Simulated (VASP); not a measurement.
Runs of VASP 6.6.1 on GaN. The structure is that of space group Pmm2 (No. 25), or close to it. The cells are those of the table. 

```tsv
cell	gap on the mesh (eV)	pressure (GPa)	largest force (eV/Å)
a = 3.216, b = 3.216, c = 9.597 Å, 8 atoms	-	-5.0	3.56
a = 3.216, b = 3.216, c = 11.097 Å, 8 atoms	none	(b)	1.85
a = 3.216, b = 3.216, c = 9.847 Å, 8 atoms	none	-5.0	3.83
a = 3.216, b = 3.216, c = 13.597 Å, 8 atoms	-	-0.5	1.68
a = 3.216, b = 3.216, c = 10.097 Å, 8 atoms	none	(a)	3.19
a = 3.216, b = 3.216, c = 10.597 Å, 8 atoms	none	-2.4	1.86
a = 3.216, b = 3.216, c = 15.097 Å, 8 atoms	-	-0.5	1.71
a = 3.216, b = 3.216, c = 12.097 Å, 8 atoms	0.02	-0.7	1.69
```

Alike in all rows: task single point; level PBE; potentials or basis VASP PAW PBE potentials, release 64 (Ga_d, N); no spin polarisation; k mesh 8 × 8 × 3; cutoff (eV) 520; smearing gaussian 0.05 eV.

Question: Estimate the missing entries.

Answer: (a) -4.2; (b) -1.5.

Caveats: forces of over 1 eV/Å act on the atoms, so gaps and moduli don't describe the material at rest.

A k mesh can miss the band edges, and the runs leave out spin-orbit coupling on Ga.

A gap of «none» marks levels without a gap at the run's occupations.

Time and hardware: 8 timed runs behind this (PBE single point; inputs of 8 atoms) took 2.2 to 8.5 min of wall time each (median 3.2 min), on one MPI rank of Intel Xeon 6975P-C (Granite Rapids) or Intel Xeon 8259CL. Launch command: `mpirun -np 1 vasp_std > vasp.out`. The hosts were shared with other jobs, which can slow a run.
